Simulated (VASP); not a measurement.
# Si4Cl (Im-3m) in VASP: relaxation of cell and atoms with PBE

Aim: the relaxation of cell and atoms of Si4Cl with PBE.

All numbers are computed with VASP 6.6.1; they aren't measurements. Logs are shortened: lines on timing, memory, paths and dates and some standing lists are left out, and cuts for length are marked.

## (1) The cell of the first run

Symmetry: Im-3m, No. 229, cubic system. Conventional cell: a = 5.676 Å, b = 5.676 Å, c = 5.676 Å, α = 90.00°, β = 90.00°, γ = 90.00°. Within 3.2 Å of Si (site symmetry -3m) lie 2 Cl at 2.46 Å and 6 Si at 2.84 Å. Within 3.2 Å of Cl (site symmetry m-3m) lie 8 Si at 2.46 Å.

The cell was generated, and may not be a known phase.

## (2) Relaxation of cell and atoms, PBE

INCAR reads:

```
PREC = Accurate
ENCUT = 500
EDIFF = 1E-7
ISMEAR = 0
SIGMA = 0.2
LREAL = False
LASPH = True
NELM = 120
ALGO = Normal
ISIF = 3
LWAVE = False
LCHARG = False
GGA = PE
IBRION = 2
NSW = 36
EDIFFG = -0.08
GGA_COMPAT = False
NELMIN = 4
```

KPOINTS reads:

```
Automatic mesh
0
Gamma
  4 4 4
```

POSCAR reads:

```
Si4Cl
1.0
   -2.8380647500      2.8380647500      2.8380647500
    2.8380647500     -2.8380647500      2.8380647500
    2.8380647500      2.8380647500     -2.8380647500
Si Cl
4 1
Direct
    0.0000000000      0.0000000000      0.5000000000
    0.0000000000      0.5000000000      0.0000000000
    0.5000000000      0.0000000000      0.0000000000
    0.5000000000      0.5000000000      0.5000000000
    0.0000000000      0.0000000000      0.0000000000
```

Potentials or basis: VASP PAW PBE potentials, release 64 (Si, Cl).

On the command line:

```
$ cat potpaw_PBE.64/Si/POTCAR potpaw_PBE.64/Cl/POTCAR > POTCAR
$ mpirun -np 1 vasp_std > vasp.out
```

OUTCAR:

```text
PREC = Accurate
   ENCUT = 500
   EDIFF = 1E-7
   ISMEAR = 0
   LREAL = False
   LASPH = True
   NELM = 120
   ISIF = 3
   GGA = PE
   IBRION = 2
   NSW = 36
   EDIFFG = -0.08
   NELMIN = 4

 ion  position               nearest neighbor table
   1  0.000  0.000  0.500-   5 2.46   5 2.46   4 2.84   2 2.84   3 2.84   2 2.84   3 2.84   4 2.84

   2  0.000  0.500  0.000-   5 2.46   5 2.46   4 2.84   1 2.84   3 2.84   1 2.84   4 2.84   3 2.84

   3  0.500  0.000  0.000-   5 2.46   5 2.46   4 2.84   1 2.84   4 2.84   2 2.84   1 2.84   2 2.84

   4  0.500  0.500  0.500-   5 2.46   5 2.46   3 2.84   1 2.84   3 2.84   2 2.84   1 2.84   2 2.84

   5  0.000  0.000  0.000-   1 2.46   2 2.46   3 2.46   4 2.46   1 2.46   2 2.46   3 2.46   4 2.46

  LATTYP: Found a body centered cubic cell.
 ALAT       =     5.6761295000

  Lattice vectors:

 A1 = (  -2.8380647500,   2.8380647500,   2.8380647500)
 A2 = (   2.8380647500,  -2.8380647500,   2.8380647500)
 A3 = (   2.8380647500,   2.8380647500,  -2.8380647500)

Analysis of symmetry for initial positions (statically):
=====================================================================
 Subroutine PRICEL returns:
 Original cell was already a primitive cell.

 Routine SETGRP: Setting up the symmetry group for a
 body centered cubic supercell.

 Subroutine GETGRP returns: Found 48 space group operations
 (whereof 48 operations were pure point group operations)
 out of a pool of 48 trial point group operations.

The static configuration has the point symmetry O_h .

Analysis of symmetry for dynamics (positions and initial velocities):
=====================================================================
 Subroutine PRICEL returns:
 Original cell was already a primitive cell.

 Routine SETGRP: Setting up the symmetry group for a
 body centered cubic supercell.

 Subroutine GETGRP returns: Found 48 space group operations
 (whereof 48 operations were pure point group operations)
 out of a pool of 48 trial point group operations.

The dynamic configuration has the point symmetry O_h .

 Subroutine INISYM returns: Found 48 space group operations
 (whereof 48 operations are pure point group operations),
 and found     1 'primitive' translations

----------------------------------------------------------------------------------------

                                     Primitive cell

  volume of cell :      91.4380

  direct lattice vectors                    reciprocal lattice vectors
    -2.838064750  2.838064750  2.838064750     0.000000000  0.176176389  0.176176389
     2.838064750 -2.838064750  2.838064750     0.176176389  0.000000000  0.176176389
     2.838064750  2.838064750 -2.838064750     0.176176389  0.176176389  0.000000000

  length of vectors
     4.915672342  4.915672342  4.915672342     0.249151039  0.249151039  0.249151039

  position of ions in fractional coordinates (direct lattice)
     0.000000000  0.000000000  0.500000000
     0.000000000  0.500000000  0.000000000
     0.500000000  0.000000000  0.000000000
     0.500000000  0.500000000  0.500000000
     0.000000000  0.000000000  0.000000000

  ion indices of the primitive-cell ions
   primitive index   ion index
                 1           1
                 2           2
                 3           3
                 4           4
                 5           5

----------------------------------------------------------------------------------------

 KPOINTS: Automatic mesh

Automatic generation of k-mesh.
 Grid dimensions read from file:
 generate k-points for:    4    4    4

 Generating k-lattice:

  Cartesian coordinates                     Fractional coordinates (reciprocal lattice)
     0.000000000  0.044044097  0.044044097     0.250000000  0.000000000  0.000000000
[... 90 lines left out ...]

  energy without entropy =      -17.80692627  energy(sigma->0) =      -17.84631547

 E-fermi :   7.1627     XC(G=0): -10.0905

 val. band max:        7.1346645479   @ k =   0.5000   0.0000   0.0000
 cond. band min:       7.2280865375   @ k =  -0.2500   0.2500   0.2500
 fundamental gap:      0.0934219895
 Fermi energy:         7.1626727230

 k-point     1 :       0.0000    0.0000    0.0000
  band No.  band energies     occupation
      1     -12.3791      2.00000
      2      -2.2910      2.00000
      3      -1.7697      2.00000
      4      -1.7697      2.00000
      5      -1.7697      2.00000
      6       1.7374      2.00000
      7       1.7374      2.00000
      8       1.7374      2.00000
      9       4.6619      2.00000
     10       4.6619      2.00000
     11       4.6619      2.00000
     12       8.5720      0.00000
     13       8.5720      0.00000
     14       9.1118      0.00000
[... 113 lines left out ...]
      2      -3.4650      2.00000
      3      -3.4650      2.00000
      4      -3.4650      2.00000
      5       1.9322      2.00000
      6       1.9322      2.00000
      7       3.7710      2.00000
      8       3.7710      2.00000
      9       3.7710      2.00000
     10       5.8468      2.00000
     11       5.8468      2.00000
     12       5.8468      2.00000
     13       6.1027      2.00000
     14       6.2750      2.00000
     15      12.7051      0.00000

------------------------ aborting loop because EDIFF is reached ----------------------------------------

  FORCE on cell =-STRESS in cart. coord.  units (eV):
  Direction    XX          YY          ZZ          XY          YZ          ZX
  --------------------------------------------------------------------------------------
  -------------------------------------------------------------------------------------
  Total        2.6568376      2.6568376      2.6568376      0.0000000      0.0000000     -0.0000000
  in kB       46.5531110     46.5531110     46.5531110      0.0000000      0.0000000     -0.0000000
  external PRESSURE =      46.5531110 kB  Pullay stress =       0.0000000 kB

 VOLUME and BASIS-vectors are now :
 -----------------------------------------------------------------------------
  energy-cutoff  :      500.00
  volume of cell :       91.44
      direct lattice vectors                 reciprocal lattice vectors
    -2.838064750  2.838064750  2.838064750     0.000000000  0.176176389  0.176176389
     2.838064750 -2.838064750  2.838064750     0.176176389  0.000000000  0.176176389
     2.838064750  2.838064750 -2.838064750     0.176176389  0.176176389  0.000000000

 POSITION                                       TOTAL-FORCE (eV/Angst)
 -----------------------------------------------------------------------------------
      1.41903      1.41903     -1.41903        -0.000000      0.000000      0.000000
      1.41903     -1.41903      1.41903        -0.000000     -0.000000     -0.000000
     -1.41903      1.41903      1.41903         0.000000      0.000000     -0.000000
      1.41903      1.41903      1.41903         0.000000      0.000000      0.000000
      0.00000      0.00000      0.00000        -0.000000     -0.000000      0.000000
 -----------------------------------------------------------------------------------
    total drift:                                0.000000     -0.000000     -0.000000

  FREE ENERGIE OF THE ION-ELECTRON SYSTEM (eV)
  ---------------------------------------------------
  free  energy   TOTEN  =       -17.8857046742 eV

  energy  without entropy=      -17.8069262741  energy(sigma->0) =      -17.84631547

--------------------------------------- Ionic step        2  -------------------------------------------

 number of electron      22.9999996 magnetization

 Free energy of the ion-electron system (eV)
  ---------------------------------------------------
  ext. energy  EPLUGINS =         0.00000000
  ---------------------------------------------------
  free energy    TOTEN  =       -17.99258654 eV

  energy without entropy =      -17.90686233  energy(sigma->0) =      -17.94972443

 E-fermi :   6.3258     XC(G=0):  -9.7847

 val. band max:        6.3042480001   @ k =  -0.2500   0.2500   0.2500
 cond. band min:       6.4201417767   @ k =   0.5000   0.0000   0.0000
 fundamental gap:      0.1158937766
 Fermi energy:         6.3257693843

 k-point     1 :       0.0000    0.0000    0.0000
  band No.  band energies     occupation
      1     -12.7191      2.00000
      2      -2.8848      2.00000
      3      -2.0986      2.00000
      4      -2.0986      2.00000
      5      -2.0986      2.00000
      6       0.9005      2.00000
      7       0.9005      2.00000
      8       0.9005      2.00000
      9       4.0502      2.00000
     10       4.0502      2.00000
     11       4.0502      2.00000
     12       8.0751      0.00000
     13       8.0751      0.00000
     14       8.0760      0.00000
[... 113 lines left out ...]
      2      -3.8053      2.00000
      3      -3.8053      2.00000
      4      -3.8053      2.00000
      5       1.5467      2.00000
      6       1.5467      2.00000
      7       2.9065      2.00000
      8       2.9065      2.00000
      9       2.9065      2.00000
     10       4.7059      2.00000
     11       5.1618      2.00000
     12       5.1618      2.00000
     13       5.1618      2.00000
     14       5.2940      2.00000
     15      11.5248      0.00000

------------------------ aborting loop because EDIFF is reached ----------------------------------------

  FORCE on cell =-STRESS in cart. coord.  units (eV):
  Direction    XX          YY          ZZ          XY          YZ          ZX
  --------------------------------------------------------------------------------------
  -------------------------------------------------------------------------------------
  Total        0.2289191      0.2289191      0.2289191     -0.0000000      0.0000000      0.0000000
  in kB        3.7178146      3.7178146      3.7178146     -0.0000000      0.0000000      0.0000000
  external PRESSURE =       3.7178146 kB  Pullay stress =       0.0000000 kB

 VOLUME and BASIS-vectors are now :
 -----------------------------------------------------------------------------
  energy-cutoff  :      500.00
  volume of cell :       98.65
      direct lattice vectors                 reciprocal lattice vectors
    -2.910817348  2.910817348  2.910817348     0.000000000  0.171773059  0.171773059
     2.910817348 -2.910817348  2.910817348     0.171773059  0.000000000  0.171773059
     2.910817348  2.910817348 -2.910817348     0.171773059  0.171773059  0.000000000

 POSITION                                       TOTAL-FORCE (eV/Angst)
 -----------------------------------------------------------------------------------
      4.36623     -1.45541      1.45541         0.000000      0.000000     -0.000000
      1.45541      4.36623      1.45541         0.000000      0.000000      0.000000
     -1.45541      1.45541      1.45541        -0.000000     -0.000000     -0.000000
      1.45541      1.45541      1.45541        -0.000000      0.000000     -0.000000
      2.91082      2.91082      2.91082        -0.000000     -0.000000      0.000000
 -----------------------------------------------------------------------------------
    total drift:                                0.000000      0.000000     -0.000000

  FREE ENERGIE OF THE ION-ELECTRON SYSTEM (eV)
  ---------------------------------------------------
  free  energy   TOTEN  =       -17.9925865350 eV

  energy  without entropy=      -17.9068623310  energy(sigma->0) =      -17.94972443

 reached required accuracy - stopping structural energy minimisation
```

Wall time 18 s (1 thread of Intel Xeon 8481C, shared host); peak memory 0.2 GiB.

What came out:

```yaml
Free_energy: -17.9926 eV
Relaxed_volume: 19.73 Å³/atom
Relaxed_cell: a = 5.042 Å, b = 5.042 Å, c = 5.042 Å, α = 109.47°, β = 109.47°, γ = 109.47°
Space_group_after_relaxing_to_0.1_Å: Im-3m (No. 229)
Energy_gained_by_relaxing: 21.4 meV/atom
Ionic_steps: 2
Pressure_after_relaxing: 0.4 GPa
Band_gap_on_the_k_mesh: zero (an odd number of electrons rules out a gap without spin polarisation)
```

Step by step:
| step | energy change (eV) | largest force (eV/Å) | pressure (GPa) | volume (Å³) |
| --- | --- | --- | --- | --- |
| 1 | 0.0000 | 0.0000 | 4.66 | 91.44 |
| 2 | -0.1069 | 0.0000 | 0.37 | 98.65 |

Final structure:
```cif
data_structure
_symmetry_space_group_name_H-M 'P 1'
_symmetry_Int_Tables_number 1
_cell_length_a 5.0417
_cell_length_b 5.0417
_cell_length_c 5.0417
_cell_angle_alpha 109.471
_cell_angle_beta 109.471
_cell_angle_gamma 109.471
_cell_volume 98.65
loop_
_atom_site_label
_atom_site_type_symbol
_atom_site_fract_x
_atom_site_fract_y
_atom_site_fract_z
_atom_site_occupancy
Si1 Si 0.00000 0.00000 0.50000 1
Si2 Si 0.00000 0.50000 0.00000 1
Si3 Si 0.50000 0.00000 0.00000 1
Si4 Si 0.50000 0.50000 0.50000 1
Cl1 Cl 0.00000 0.00000 0.00000 1
```

Levels at points of the mesh, in eV from the Fermi level:
```
           k point  band 7  band 8  band 9  band 10  band 11  band 12  band 13  band 14  band 15
(0.00, 0.00, 0.00)   -5.43   -5.43   -2.28    -2.28    -2.28     1.75     1.75     1.75     1.75
(0.50, 0.00, 0.00)   -3.95   -2.49   -2.27    -1.93    -0.71     0.09     0.35     0.54     1.67
(0.50, 0.50, 0.50)   -3.42   -3.42   -3.42    -1.62    -1.16    -1.16    -1.16    -1.03     5.20
```

Caveat: the k points lie up to 0.38 Å⁻¹ apart in the final cell, too coarse for converged energies and pressures of a metal; an odd number of electrons without spin polarisation forces a metal; a magnetic or distorted state may lie lower.

The gap in the log of VASP goes by the Fermi energy; the results here count the filled bands.